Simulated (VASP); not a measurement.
Input of a VASP 6.6.1 run:

INCAR

```
PREC = Accurate ; ENCUT = 1230
EDIFF = 1E-6 ; ISMEAR = 0
SIGMA = 0.1 ; LREAL = F
LASPH = T ; NELM = 120
ALGO = Normal ; ISIF = 2
LWAVE = F ; LCHARG = F
GGA = PE ; NBANDS = 22
GGA_COMPAT = F
```

File KPOINTS:

```
regular mesh
0
Gamma
  12 12 14
```

POSCAR

```
HgH5
1.0
    4.1359246776      0.0000000000      0.0000000000
   -2.0679623388      3.5818158389      0.0000000000
    0.0000000000      0.0000000000      2.7687406357
Hg H
1 5
Direct
    0.0000000000      0.0000000000      0.0000000000
    0.0000000000      0.5000000000      0.5000000000
    0.3333333333      0.6666666667      0.0000000000
    0.6666666667      0.3333333333      0.0000000000
    0.5000000000      0.0000000000      0.5000000000
    0.5000000000      0.5000000000      0.5000000000
```

Potentials or basis: VASP PAW PBE potentials, release 64 (Hg_sv_GW, H_h).

The run is started by

```console
$ cat potpaw_PBE.64/Hg_sv_GW/POTCAR potpaw_PBE.64/H_h/POTCAR > POTCAR
$ mpirun -np 1 vasp_std > vasp.out
```

**Question.** What does it give for the band gap on the k mesh?

**Answer.** Zero (an odd number of electrons rules out a gap without spin polarisation).

**Question.** What does it give for the pressure?

**Answer.** 0.1 GPa.

Caveat: spin-orbit coupling is left out, which moves the levels of the heavy elements; an odd number of electrons without spin polarisation forces a metal; a magnetic or distorted state may lie lower.

Cost: the PBE single point behind this (6 atoms in its input) took 7.2 min of wall time on one MPI rank of Intel Xeon Platinum 8259CL (Skylake/Cascade Lake). The host was shared with other jobs.
